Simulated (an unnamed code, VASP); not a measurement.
# One calculation of HfZr2Si2, two programs

File INCAR:

```
SYSTEM = HfZr2Si2
PREC = Accurate
ENCUT = 600
EDIFF = 1E-6
ISMEAR = 0
SIGMA = 0.1
LREAL = .False.
LASPH = .True.
NELM = 80
ALGO = Fast
ISIF = 3
LWAVE = .False.
LCHARG = .False.
GGA = PE
IBRION = 2
NSW = 90
EDIFFG = -0.04
```

KPOINTS

```
Automatic mesh
0
Gamma
  6 6 4
  0 0 0
```

Contents of POSCAR:

```
HfZr2Si2
1.0
    3.8939766200      0.0000000000      0.0000000000
    0.0012412300      3.9187675700      0.0000000000
    1.9257538200      1.9303483700      5.4296043300
Zr Hf Si
2 1 2
Direct
    0.2458380000      0.7551939800      0.4991910000
    0.7541620000      0.2448060200      0.5008090000
    0.0000000000      0.0000000000      0.0000000000
    0.6130279900      0.6139920100      0.7677480100
    0.3869720100      0.3860079900      0.2322519900
```

Input for the unnamed code:

```yaml
crystal:
  lattice:
    - [3.89397662, 0.0, 0.0]
    - [0.00124123, 3.91876757, 0.0]
    - [1.92575382, 1.93034837, 5.42960433]
  atoms:
    - { symbol: Zr, position: [0.245838, 0.75519398, 0.499191] }
    - { symbol: Zr, position: [0.754162, 0.24480602, 0.500809] }
    - { symbol: Hf, position: [0.0, 0.0, 0.0] }
    - { symbol: Si, position: [0.61302799, 0.61399201, 0.76774801] }
    - { symbol: Si, position: [0.38697201, 0.38600799, 0.23225199] }
basis:
  ecutwfc: 420
kpoints:
  mp_grid: { grid: [6, 6, 4] }
hamiltonian:
  xc: pbe
scf:
  occupations: { method: gaussian, width: 0.1 }
  lower_state_search: "off"
output:
  forces: true
  stress: true
  eigenvalues: true
relax:
  adjacent_minimum: "off"
  f_tol: 0.04
  max_steps: 70
  cell: { stress_tol: 0.4 }
```

Alike in both runs: task relaxation of cell and atoms; functional PBE; k mesh 6 × 6 × 4; occupations gaussian, width 0.1 eV; no spin polarisation.

```csv
,VASP,unnamed code
version,VASP 6.6.1,unnamed code
potentials or method,"VASP PAW PBE potentials, release 64 (Zr_sv, Hf_pv, Si)","scalar-relativistic, plane waves, PAW"
plane-wave cutoff (eV),600,420
valence electrons in the cell,42,58
```

|  | VASP | unnamed code | unnamed code less VASP |
| --- | --- | --- | --- |
| gap on the k mesh at the Fermi level, each at its own relaxed structure (eV) | none | none | - |
| relaxed volume (Å³/atom) | 19.28 | 19.32 | +0.047 |
| relaxed length of the cell vector where the two differ most in proportion (Å) | 4.014 | 4.024 | +0.0106 |

A gap of «none» marks a metal or a gap that the smearing closes. VASP's potentials hold 42 valence electrons a cell and the unnamed code's 58, so a difference there can come from the potentials and not from the codes.

Spin-orbit coupling is off throughout. Noted on VASP's run: the volume moved by over 15 %.

Cost of the runs:

|  | unnamed code | VASP |
| --- | --- | --- |
| wall time | 196 s | not given |
| run on | 1 thread | 1 core |
| processor | Intel Xeon at 2.5 GHz (Skylake/Cascade Lake) | Intel Xeon 6975P-C (Granite Rapids) |
| launch command | `dft run input.yaml --threads 1 --pin off --max-ram 2560MiB --backend cpu --events-out ev --progress --plain --runs-dir out` | `mpirun -np 1 vasp_std > vasp.out` |

Each time is that of a single run on a shared host, so it is rough. The unnamed code's time covers its whole relaxation, of 6 steps. The unnamed code was a development build. These times show the scale of the cost.
